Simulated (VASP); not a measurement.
# Zr3MoSeS (an interface model) in VASP: single point with PBEsol+D3(BJ)

Aim: the single point of Zr3MoSeS (an interface model) with PBEsol+D3(BJ).

Program: VASP 6.6.1. These are calculated values, not measurements. Logs are shortened: lines on timing, memory, paths and dates and some standing lists are left out, and cuts for length are marked.

**1. The cell of the first run**

The cell holds layers of an interface, 6 atoms: a = 3.176 Å, b = 3.176 Å, c = 25.130 Å, α = 90.00°, β = 90.00°, γ = 120.00°.

**2. Single point, PBEsol+D3(BJ)**

Contents of INCAR:

```
SYSTEM = Zr3MoSeS
ALGO     = Normal         ! electronic algorithm
DIPOL    = 0.5 0.5 0.493
EDIFF    = 1E-6           ! SCF threshold, eV
ENCUT    = 400            ! plane-wave cutoff, eV
GGA      = PS             ! functional
GGA_COMPAT= .FALSE.      
IDIPOL   = 3            
ISIF     = 2              ! what is computed and relaxed
ISMEAR   = 1              ! smearing method
IVDW     = 12             ! dispersion correction
LASPH    = .TRUE.         ! aspherical terms in the spheres
LCHARG   = .FALSE.        ! write CHGCAR
LDIPOL   = .TRUE.       
LREAL    = .FALSE.        ! projectors in reciprocal space
LWAVE    = .FALSE.        ! write WAVECAR
NBANDS   = 40             ! bands
NELM     = 120            ! most SCF steps
NELMDL   = -8           
PREC     = Accurate       ! precision mode
SIGMA    = 0.1            ! smearing width, eV
```

Contents of KPOINTS:

```
k-points
0
G
  12 12 1
  0 0 0
```

Contents of POSCAR:

```
Zr3MoSeS
1.0
    3.1756113697      0.0000000000      0.0000000000
   -1.5878056849      2.7501601187      0.0000000000
    0.0000000000      0.0000000000     25.1298154914
Zr S Mo Se
3 1 1 1
Direct
    0.3333333333      0.6666666667      0.2785535772
    0.6666666667      0.3333333333      0.3731747305
    0.3333333333      0.6666666667      0.4754286792
    0.6666666667      0.3333333333      0.5448895670
    0.3333333333      0.6666666667      0.6099984358
    0.6666666667      0.3333333333      0.6772648660
```

Potentials or basis: VASP PAW PBE potentials, release 64 (Zr_sv, S, Mo_sv, Se).

Run with:

```sh
$ cat potpaw_PBE.64/Zr_sv/POTCAR potpaw_PBE.64/S/POTCAR potpaw_PBE.64/Mo_sv/POTCAR potpaw_PBE.64/Se/POTCAR > POTCAR
$ mpirun -np 1 vasp_std > vasp.out
```

OUTCAR:

```text
SYSTEM = Zr3MoSeS
   EDIFF = 1E-6
   ENCUT = 400
   GGA = PS
   ISIF = 2
   ISMEAR = 1
   IVDW = 12
   LASPH = .TRUE.
   LREAL = .FALSE.
   NELM = 120
   NELMDL = -8
   PREC = Accurate
 IVDW          = 12

 ion  position               nearest neighbor table
   1  0.333  0.667  0.279-   2 3.00   2 3.00   2 3.00
   2  0.667  0.333  0.373-   1 3.00   1 3.00   1 3.00   3 3.16   3 3.16   3 3.16
   3  0.333  0.667  0.475-   4 2.53   4 2.53   4 2.53   2 3.16   2 3.16   2 3.16   5 3.38
   4  0.667  0.333  0.545-   5 2.46   5 2.46   5 2.46   3 2.53   3 2.53   3 2.53
   5  0.333  0.667  0.610-   4 2.46   4 2.46   4 2.46   6 2.49   6 2.49   6 2.49   3 3.38
   6  0.667  0.333  0.677-   5 2.49   5 2.49   5 2.49

  LATTYP: Found a hexagonal cell.
 ALAT       =     3.1756113697
 C/A-ratio  =     7.9133787375

  Lattice vectors:

 A1 = (   3.1756113697,   0.0000000000,   0.0000000000)
 A2 = (  -1.5878056849,   2.7501601187,   0.0000000000)
 A3 = (   0.0000000000,   0.0000000000,  25.1298154914)

Analysis of symmetry for initial positions (statically):
=====================================================================
 Subroutine PRICEL returns:
 Original cell was already a primitive cell.

 Routine SETGRP: Setting up the symmetry group for a
 hexagonal supercell.

 Subroutine GETGRP returns: Found  6 space group operations
 (whereof  6 operations were pure point group operations)
 out of a pool of 24 trial point group operations.

The static configuration has the point symmetry C_3v.

Analysis of symmetry for dynamics (positions and initial velocities):
=====================================================================
 Subroutine PRICEL returns:
 Original cell was already a primitive cell.

 Routine SETGRP: Setting up the symmetry group for a
 hexagonal supercell.

 Subroutine GETGRP returns: Found  6 space group operations
 (whereof  6 operations were pure point group operations)
 out of a pool of 24 trial point group operations.

The dynamic configuration has the point symmetry C_3v.

 Subroutine INISYM returns: Found  6 space group operations
 (whereof  6 operations are pure point group operations),
 and found     1 'primitive' translations

----------------------------------------------------------------------------------------

                                     Primitive cell

  volume of cell :     219.4697

  direct lattice vectors                    reciprocal lattice vectors
     3.175611370  0.000000000  0.000000000     0.314899994  0.181807596  0.000000000
    -1.587805685  2.750160119  0.000000000     0.000000000  0.363615192  0.000000000
     0.000000000  0.000000000 25.129815491     0.000000000  0.000000000  0.039793368

  length of vectors
     3.175611370  3.175611370 25.129815491     0.363615192  0.363615192  0.039793368

  position of ions in fractional coordinates (direct lattice)
     0.333333333  0.666666667  0.278553577
     0.666666667  0.333333333  0.373174730
     0.333333333  0.666666667  0.475428679
     0.666666667  0.333333333  0.544889567
     0.333333333  0.666666667  0.609998436
     0.666666667  0.333333333  0.677264866

  ion indices of the primitive-cell ions
   primitive index   ion index
                 1           1
                 2           2
                 3           3
                 4           4
                 5           5
                 6           6

----------------------------------------------------------------------------------------

 KPOINTS: k-points

Automatic generation of k-mesh.
 Grid dimensions read from file:
 generate k-points for:   12   12    1

 Generating k-lattice:

  Cartesian coordinates                     Fractional coordinates (reciprocal lattice)
     0.026241666  0.015150633  0.000000000     0.083333333  0.000000000  0.000000000
     0.000000000  0.030301266  0.000000000     0.000000000  0.083333333  0.000000000
     0.000000000  0.000000000  0.039793368     0.000000000  0.000000000  1.000000000

  Length of vectors
     0.030301266  0.030301266  0.039793368

  Shift w.r.t. Gamma in fractional coordinates (k-lattice)
     0.000000000  0.000000000  0.000000000

 Subroutine IBZKPT returns following result:
 ===========================================

 Found     19 irreducible k-points:

 Following reciprocal coordinates:
            Coordinates               Weight
  0.000000  0.000000  0.000000      1.000000
  0.083333  0.000000  0.000000      6.000000
  0.166667  0.000000  0.000000      6.000000
  0.250000  0.000000  0.000000      6.000000
  0.333333  0.000000  0.000000      6.000000
  0.416667  0.000000  0.000000      6.000000
[... 11 lines left out ...]
  0.333333  0.250000  0.000000     12.000000
  0.333333  0.333333  0.000000      2.000000
   k-points           NKPTS =     19   k-points in BZ     NKDIM =     19   number of bands    NBANDS=     40
   number of dos      NEDOS =    301   number of ions     NIONS =      6
   total plane-waves  NPLWV =  96768
   dimension x,y,z NGX =    24 NGY =   24 NGZ =  168
   dimension x,y,z NGXF=    48 NGYF=   48 NGZF=  336
   ions per type =               3   1   1   1
   NGX,Y,Z   is equivalent  to a cutoff of  12.56, 12.56, 11.11 a.u.
   NGXF,Y,Z  is equivalent  to a cutoff of  25.13, 25.13, 22.23 a.u.
 SYSTEM =  Zr3MoSeS
   PREC   = accura    normal or accurate (medium, high low for compatibility)
   ISTART =      0    job   : 0-new  1-cont  2-samecut
   ICHARG =      2    charge: 1-file 2-atom 10-const
   ISPIN  =      1    spin polarized calculation?
   LNONCOLLINEAR =      F non collinear calculations
   LSORBIT =      F    spin-orbit coupling
   LASPH  =      T    aspherical Exc in radial PAW
   ENCUT  =  400.0 eV  29.40 Ry    5.42 a.u.   5.18  5.18 40.98*2*pi/ulx,y,z
   NELM   =    120;   NELMIN=  2; NELMDL= -8     # of ELM steps
   EDIFF  = 0.1E-05   stopping-criterion for ELM
   LREAL  =      F    real-space projection
   EDIFFG = 0.1E-04   stopping-criterion for IOM
   NSW    =      0    number of steps for IOM
   IBRION =     -1    ionic relax: 0-MD 1-quasi-New 2-CG
   NFREE  =      0    steps in history (QN), initial steepest desc. (CG)
   ISIF   =      2    stress and relaxation
   ISYM   =      2    0-nonsym 1-usesym 2-fastsym
   POTIM  = 0.5000    time-step for ionic-motion
   TEBEG  =    0.0;   TEEND  =   0.0 temperature during run
   PSTRESS=    0.0 pullay stress
   NELECT =      62.0000    total number of electrons
   NUPDOWN=      -1.0000    fix difference up-down
   EMIN   =  10.00;   EMAX   =-10.00  energy-range for DOS
   EFERMI =   0.00;   METHOD = LEGACY
   ISMEAR =     1;   SIGMA  =   0.10  broadening in eV -4-tet -1-fermi 0-gaus
   EFERMI_NEDOS =   21; number of points for ismear=-14 and -15
   IALGO  =     38    algorithm
   IMIX   =      4    mixing-type and parameters
     AMIX     =   0.40;   BMIX     =  1.00
     AMIX_MAG =   1.60;   BMIX_MAG =  1.00
  volume/ion in A,a.u.               =      36.58       246.84
  Fermi-wavevector in a.u.,A,eV,Ry     =   1.074189  2.029922 15.699505  1.153881
  Thomas-Fermi vector in A             =   2.210010
   LORBIT       =      0    0 simple, 1 ext, 2 COOP (PROOUT), +10 PAW based schemes
   GGA     = PS    functional components
   LHFCALC =     F    Hartree Fock is set to
   AEXX    =    0.0000 exact exchange contribution
   IVDW    =    12    specifies the selected vdW correction
   LEPSILON=     F    determine dielectric tensor
   LRPA    =     F    only Hartree local field effects (RPA)
 non-spin polarized calculation
 Methfessel and Paxton  Order N= 1 SIGMA  =   0.10
  energy-cutoff  :      400.00
  volume of cell :      219.47
 maximum number of plane-waves:      4018
 NGX is ok and might be reduce to    24
   NGX = 11   NGY = 11   NGZ = 81

 dipolmoment           0.000000      0.000000      0.600280 electrons x Angstroem

 number of electron      61.9999997 magnetization

 dipolmoment           0.000000      0.000000     -0.013554 electrons x Angstroem

 Free energy of the ion-electron system (eV)
  ---------------------------------------------------
  ext. energy  EPLUGINS =         0.00000000
  ---------------------------------------------------
  free energy    TOTEN  =       -49.19608113 eV

  energy without entropy =      -49.19388482  energy(sigma->0) =      -49.19534903

 E-fermi :   3.0128     XC(G=0):  -6.6189

 val. band max:        3.0125761671   @ k =   0.0833   0.0000   0.0000
 cond. band min:       3.0469723643   @ k =   0.1667   0.0000   0.0000
 fundamental gap:      0.0343961972
 Fermi energy:         3.0127758255

 k-point     1 :       0.0000    0.0000    0.0000
  band No.  band energies     occupation
      1     -58.7383      2.00000
      2     -45.7335      2.00000
      3     -45.4525      2.00000
      4     -45.1937      2.00000
      5     -33.0690      2.00000
      6     -32.6729      2.00000
[... 32 lines left out ...]
     39       4.6877     -0.00000
     40       5.1710      0.00000

 k-point     2 :       0.0833    0.0000    0.0000
  band No.  band energies     occupation
      1     -58.7357      2.00000
      2     -45.7259      2.00000
      3     -45.4447      2.00000
      4     -45.1876      2.00000
      5     -33.0637      2.00000
      6     -32.6993      2.00000
[... 32 lines left out ...]
     39       4.6794     -0.00000
     40       4.9125     -0.00000

 k-point     3 :       0.1667    0.0000    0.0000
  band No.  band energies     occupation
      1     -58.7285      2.00000
      2     -45.7051      2.00000
      3     -45.4233      2.00000
      4     -45.1709      2.00000
      5     -33.0490      2.00000
      6     -32.7709      2.00000
[... 638 lines left out ...]
  band No.  band energies     occupation
      1     -58.6955      2.00000
      2     -45.6080      2.00000
      3     -45.3229      2.00000
      4     -45.0941      2.00000
      5     -32.9904      2.00000
      6     -32.9811      2.00000
[... 32 lines left out ...]
     39       6.0486      0.00000
     40       6.6904      0.00000

 k-point    19 :       0.3333    0.3333    0.0000
  band No.  band energies     occupation
      1     -58.6942      2.00000
      2     -45.6042      2.00000
      3     -45.3189      2.00000
      4     -45.0910      2.00000
      5     -32.9784      2.00000
      6     -32.9603      2.00000
[... 32 lines left out ...]
     39       6.2214      0.00000
     40       6.7845      0.00000

------------------------ aborting loop because EDIFF is reached ----------------------------------------

 vacuum level on the upper side and lower side of the slab       (xc-potential included)        -0.414        -0.134

 Edisp (eV)   -2.69576

 E8    (eV) :    -1.9084

  FORCE on cell =-STRESS in cart. coord.  units (eV):
  Direction    XX          YY          ZZ          XY          YZ          ZX
  --------------------------------------------------------------------------------------
  -------------------------------------------------------------------------------------
  Total       0.58345     0.58345    -0.02671    -0.00000    -0.00000     0.00000
  in kB       4.25933     4.25933    -0.19500    -0.00000    -0.00000     0.00000
  external pressure =        2.77 kB  Pullay stress =        0.00 kB

 VOLUME and BASIS-vectors are now :
 -----------------------------------------------------------------------------
  energy-cutoff  :      400.00
  volume of cell :      219.47
      direct lattice vectors                 reciprocal lattice vectors
     3.175611370  0.000000000  0.000000000     0.314899994  0.181807596  0.000000000
    -1.587805685  2.750160119  0.000000000     0.000000000  0.363615192  0.000000000
     0.000000000  0.000000000 25.129815491     0.000000000  0.000000000  0.039793368

 POSITION                                       TOTAL-FORCE (eV/Angst)
 -----------------------------------------------------------------------------------
     -0.00000      1.83344      7.00000         0.000000      0.000000     -0.007739
      1.58781      0.91672      9.37781         0.000000     -0.000000     -0.000321
     -0.00000      1.83344     11.94743         0.000000     -0.000000     -0.022699
      1.58781      0.91672     13.69297        -0.000000      0.000000     -0.013049
     -0.00000      1.83344     15.32915        -0.000000     -0.000000     -0.003954
      1.58781      0.91672     17.01954        -0.000000     -0.000000      0.047762
 -----------------------------------------------------------------------------------
    total drift:                                0.000000     -0.000000      0.000495

  FREE ENERGIE OF THE ION-ELECTRON SYSTEM (eV)
  ---------------------------------------------------
  free  energy   TOTEN  =       -51.8918389190 eV

  energy  without entropy=      -51.8896426084  energy(sigma->0) =      -51.89110682

 vacuum level on the upper side and lower side of the slab         6.878         7.154
```

It took 5.8 min on 1 thread of Intel Xeon 8481C, shared host; peak memory 0.37 GiB.

Results:

- Free energy: -51.8918 eV
- Largest force: 0.048 eV/Å
- Band gap on the k mesh: zero (bands 31 and 32 overlap by 0.88 eV)
- Dispersion energy per atom: -0.449 eV

Forces on the atoms (eV/Å):
```
Zr   0.000  0.000 -0.008
Zr   0.000  0.000  0.000
Zr   0.000  0.000 -0.023
S    0.000  0.000 -0.013
Mo   0.000  0.000 -0.004
Se   0.000  0.000  0.048
```

Levels at points of the mesh, in eV from the Fermi level:
```tsv
k point	band 27	band 28	band 29	band 30	band 31	band 32	band 33	band 34	band 35	band 36
(0.00, 0.00, 0.00)	-2.58	-0.97	-0.39	-0.39	-0.06	0.67	0.81	0.81	1.20	1.20
(0.50, 0.00, 0.00)	-2.49	-1.92	-1.58	-0.61	0.48	0.85	1.22	1.22	1.41	1.85
```

Caveat: the PAW data sets were made with another functional, which shifts forces and pressure a little.

The gap in the log of VASP goes by the Fermi energy; the results here count the filled bands.